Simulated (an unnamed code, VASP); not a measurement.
CrO2: VASP beside the unnamed code

Contents of INCAR:

```
  PREC = Accurate
  ENCUT = 520
  EDIFF = 1E-6
  ISMEAR = 0
  SIGMA = 0.01
  LREAL = False
  LASPH = True
  NELM = 120
  ALGO = Normal
  ISIF = 2
  LWAVE = False
  LCHARG = False
  LDIPOL = True
  IDIPOL = 3
  DIPOL = 0.5 0.5 0.312
  GGA = PE
  NBANDS = 20
  GGA_COMPAT = False
  NELMDL = -8
```

The input KPOINTS:

```
Automatic mesh
0
Gamma
  12 12 1
```

POSCAR

```
CrO2
1.0
    2.5992216588      0.0000000000      0.0000000000
   -1.2996108294      2.2509919866      0.0000000000
    0.0000000000      0.0000000000     28.8147732808
Cr O
1 2
Direct
    0.3333333333      0.6666666667      0.3123397818
    0.6666666667      0.3333333333      0.3520775872
    0.6666666667      0.3333333333      0.2726019764
```

Input for the unnamed code:

```yaml
crystal:
  lattice:
    - [2.5992216588, 0.0, 0.0]
    - [-1.2996108294, 2.2509919866, 0.0]
    - [0.0, 0.0, 28.8147732808]
  atoms:
    - { symbol: Cr, position: [0.3333333333, 0.6666666667, 0.3123397818] }
    - { symbol: O, position: [0.6666666667, 0.3333333333, 0.3520775872] }
    - { symbol: O, position: [0.6666666667, 0.3333333333, 0.2726019764] }
  periodic: [true, true, false]
kpoints:
  mp_grid: { grid: [12, 12, 1] }
  band_path:
    path: [[0.0, 0.0, 0.0], [0.5, 0.0, 0.0], [0.3333333333, 0.3333333333, 0.0]]
    npoints: 1
hamiltonian:
  xc: pbe
scf:
  occupations: { method: fixed }
  n_extra_bands: 4
output:
  forces: true
  stress: true
  eigenvalues: true
```

Alike in both runs: task single point; functional PBE; k mesh 12 × 12 × 1; no spin polarisation.

|  | VASP | unnamed code |
| --- | --- | --- |
| version | VASP 6.6.1 | unnamed code |
| potentials or method | VASP PAW PBE potentials, release 64 (Cr_sv, O) | plane waves, PAW |
| plane-wave cutoff (eV) | 520 | 420 |
| occupations | gaussian, width 0.01 eV | fixed |
| valence electrons in the cell | 26 | 26 |

The unnamed code gave:

- gap on the k mesh at the Fermi level (eV): 0.41
- rms of the force components (eV/Å): 0.241

Q: Which values does VASP return?

A: gap on the k mesh at the Fermi level (eV): 0.40; rms of the force components (eV/Å): 0.250.

Atom by atom the forces differ by 0.009 eV/Å (rms over components).

Time and hardware:

- unnamed code: 7.9 s of wall time on 2 threads of an Arm Neoverse N1, started by `dft run input.yaml --threads 2 --pin off --max-ram 2764MiB --backend cpu --events-out ev --progress --plain --runs-dir out`.

Each run was timed once on a shared host, so it is rough. A run may also have computed things that aren't shown. The unnamed code was a development build.
